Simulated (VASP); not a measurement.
# NaH (R3m) in VASP: a series of runs, part 2 of 2

VASP 6.6.1. Earlier steps stand in the parts before.

**5. Relaxation of cell and atoms, PBE**

The input, INCAR:

```
PREC = Accurate
ENCUT = 600
EDIFF = 1E-6
ISMEAR = 0
SIGMA = 0.02
LREAL = False
LASPH = True
NELM = 60
ALGO = Normal
ISIF = 3
LWAVE = False
LCHARG = False
GGA = PE
IBRION = 2
NSW = 100
EDIFFG = -0.01
```

The input, KPOINTS:

```
regular mesh
0
Gamma
  6 6 6
```

The input, POSCAR:

```
NaH
1.0
    1.7629648000      1.0178482000      6.1056991000
   -1.7629648000      1.0178482000      6.1056991000
    0.0000000000     -2.0356964000      6.1056991000
Na H
2 2
Direct
    0.2419950000      0.2419950000      0.2419950000
    0.4063420000      0.4063420000      0.4063420000
    0.0137680000      0.0137680000      0.0137680000
    0.5235300000      0.5235300000      0.5235300000
```

Potentials or basis: VASP PAW PBE potentials, release 64 (Na_pv, H).

The run is started by

```sh
$ cat potpaw_PBE.64/Na_pv/POTCAR potpaw_PBE.64/H/POTCAR > POTCAR
$ mpirun -np 1 vasp_std > vasp.out
```

OUTCAR:

```text
PREC = Accurate
   ENCUT = 600
   EDIFF = 1E-6
   ISMEAR = 0
   LREAL = False
   LASPH = True
   NELM = 60
   ISIF = 3
   GGA = PE
   IBRION = 2
   NSW = 100
   EDIFFG = -0.01

 ion  position               nearest neighbor table
   1  0.242  0.242  0.242-
   2  0.406  0.406  0.406-
   3  0.014  0.014  0.014-
   4  0.524  0.524  0.524-

  LATTYP: Found a trigonal (rhomboedric) cell.
 ALAT       =     6.4361184998
 COS(alpha) =     0.8499385241

  Lattice vectors:

 A1 = (   1.7629648000,   1.0178482000,   6.1056991000)
 A2 = (  -1.7629648000,   1.0178482000,   6.1056991000)
 A3 = (   0.0000000000,  -2.0356964000,   6.1056991000)

Analysis of symmetry for initial positions (statically):
=====================================================================
 Subroutine PRICEL returns:
 Original cell was already a primitive cell.

 Routine SETGRP: Setting up the symmetry group for a
 trigonal (rhombohedral) supercell.

 Subroutine GETGRP returns: Found  6 space group operations
[... 187 lines left out ...]
      8      -2.5613      2.00000
      9       1.6206      0.00000
     10       7.1389      0.00000
     11       9.1024      0.00000
     12      11.1401      0.00000
[... 331 lines left out ...]
 k-point    24 :      -0.3333    0.5000    0.1667
  band No.  band energies     occupation
      1     -23.9554      2.00000
      2     -23.9291      2.00000
      3     -23.9075      2.00000
      4     -23.7823      2.00000
      5     -23.7650      2.00000
      6     -23.7388      2.00000
      7      -2.2431      2.00000
      8      -1.9281      2.00000
      9       2.6026      0.00000
     10       3.5803      0.00000
     11       5.8844      0.00000
     12       6.8141      0.00000

 [... further k-points ...]

------------------------ aborting loop because EDIFF is reached ----------------------------------------

  FORCE on cell =-STRESS in cart. coord.  units (eV):
  Direction    XX          YY          ZZ          XY          YZ          ZX
  --------------------------------------------------------------------------------------
  -------------------------------------------------------------------------------------
  Total        0.0119040      0.0119040      0.0179205      0.0000000      0.0000000      0.0000000
  in kB        0.2901274      0.2901273      0.4367648      0.0000000      0.0000000      0.0000000
  external PRESSURE =       0.3390065 kB  Pullay stress =       0.0000000 kB

 VOLUME and BASIS-vectors are now :
 -----------------------------------------------------------------------------
  energy-cutoff  :      600.00
  volume of cell :       65.74
      direct lattice vectors                 reciprocal lattice vectors
     1.762964800  1.017848200  6.105699100     0.283613150  0.163744129  0.054593803
    -1.762964800  1.017848200  6.105699100    -0.283613150  0.163744129  0.054593803
     0.000000000 -2.035696400  6.105699100     0.000000000 -0.327488257  0.054593803

 POSITION                                       TOTAL-FORCE (eV/Angst)
 -----------------------------------------------------------------------------------
      0.00000      0.00000      4.43265         0.000000      0.000000     -0.002728
      0.00000      0.00000      7.44301         0.000000     -0.000000      0.001398
      0.00000      0.00000      0.25219         0.000000      0.000000     -0.002065
      0.00000      0.00000      9.58955         0.000000     -0.000000      0.003395
 -----------------------------------------------------------------------------------
    total drift:                                0.000000     -0.000000     -0.000050

  FREE ENERGIE OF THE ION-ELECTRON SYSTEM (eV)
  ---------------------------------------------------
  free  energy   TOTEN  =        -9.8808682639 eV

  energy  without entropy=       -9.8808682639  energy(sigma->0) =       -9.88086826

 reached required accuracy - stopping structural energy minimisation
```

OSZICAR:

```text
N       E                     dE             d eps       ncg     rms          rms(c)
DAV:   1     0.994860222620E+02    0.99486E+02   -0.90928E+03   768   0.148E+03
DAV:   2    -0.585286831773E+01   -0.10534E+03   -0.10349E+03   768   0.344E+02
DAV:   3    -0.108196711406E+02   -0.49668E+01   -0.49509E+01   932   0.854E+01
DAV:   4    -0.109023850899E+02   -0.82714E-01   -0.82694E-01   880   0.122E+01
DAV:   5    -0.109038578217E+02   -0.14727E-02   -0.14727E-02   940   0.164E+00    0.482E+00
DAV:   6    -0.100715398303E+02    0.83232E+00   -0.52859E-01   996   0.513E+00    0.217E+00
DAV:   7    -0.986287873060E+01    0.20866E+00   -0.56072E-01   908   0.415E+00    0.538E-01
DAV:   8    -0.988027239769E+01   -0.17394E-01   -0.28754E-02   820   0.179E+00    0.129E-01
DAV:   9    -0.988081307354E+01   -0.54068E-03   -0.35840E-03   944   0.581E-01    0.293E-02
DAV:  10    -0.988083371131E+01   -0.20638E-04   -0.17455E-04   864   0.194E-01    0.142E-02
DAV:  11    -0.988086897420E+01   -0.35263E-04   -0.44926E-05   844   0.616E-02    0.103E-02
DAV:  12    -0.988086826394E+01    0.71026E-06   -0.46463E-06   924   0.195E-02
   1 F= -.98808683E+01 E0= -.98808683E+01  d E =-.988087E+01
```

Run time: 43 s. Hardware: 1 thread of Intel Xeon 6975P-C (Granite Rapids), shared host; peak memory 0.38 GiB.

Results:

| Item | Value |
| --- | --- |
| Free energy | -9.8809 eV |
| Pressure after relaxing | 0.0 GPa |
| Largest force after relaxing | 0.003 eV/Å |
| Band gap on the k mesh | 3.26 eV (least direct gap 3.77 eV) |

Forces on the atoms (eV/Å):
```
Na   0.000  0.000 -0.003
Na   0.000  0.000  0.001
H    0.000  0.000 -0.002
H    0.000  0.000  0.003
```

Final structure:
```
Na H
1.0
     1.76296    1.01785    6.10570
    -1.76296    1.01785    6.10570
     0.00000   -2.03570    6.10570
Na H
2 2
Direct
  0.24199 0.24199 0.24199
  0.40634 0.40634 0.40634
  0.01377 0.01377 0.01377
  0.52353 0.52353 0.52353
```

Levels at points of the mesh, in eV from the valence-band top:
```tsv
k point	band 4	band 5	band 6	band 7	band 8	band 9	band 10	band 11	band 12
(0.00, 0.00, 0.00)	-22.14	-22.08	-22.08	-3.09	-0.92	3.26	8.78	10.74	12.78
(0.50, 0.00, 0.00)	-22.14	-22.13	-22.09	-0.50	-0.40	4.59	4.91	7.17	7.80
(0.50, 0.50, 0.00)	-22.14	-22.13	-22.09	-0.67	-0.08	3.69	4.82	8.36	9.39
(0.50, 0.50, 0.50)	-22.15	-22.08	-22.08	-2.38	-2.13	5.52	6.35	10.94	11.88
```

Caveat: the relaxation stopped at its first step, so nothing moved. A k mesh can miss the band edges.

**6. Overview**

```tsv
task	cell	k mesh	cutoff (eV)	smearing	gap on the mesh (eV)	pressure (GPa)
single point	a = 6.436 Å, angles 31.8°, 4 atoms, atomic positions A	6 × 6 × 6	520	gaussian 0.1 eV	3.26	0.0
single point	a = 6.436 Å, angles 31.8°, 4 atoms, atomic positions A	6 × 6 × 6	520	gaussian 0.02 eV	3.26	0.0
single point	a = 3.526, b = 6.107, c = 6.436 Å, angles 99.1, 105.9, 90.0°, 8 atoms, atomic positions B	4 × 2 × 4	520	gaussian 0.1 eV	3.23	0.0
relaxation of cell and atoms	relaxed from a = 6.436 Å, angles 31.8°, 4 atoms, atomic positions A	6 × 6 × 6	600	gaussian 0.02 eV	3.26	0.0
```

Alike in all rows: level PBE; potentials or basis VASP PAW PBE potentials, release 64 (Na_pv, H); no spin polarisation.

Caveats: some runs use coarse meshes; the relaxation stopped at its first step, so nothing moved (at least some runs).

Absolute energies hang on the potentials; compare differences alone.
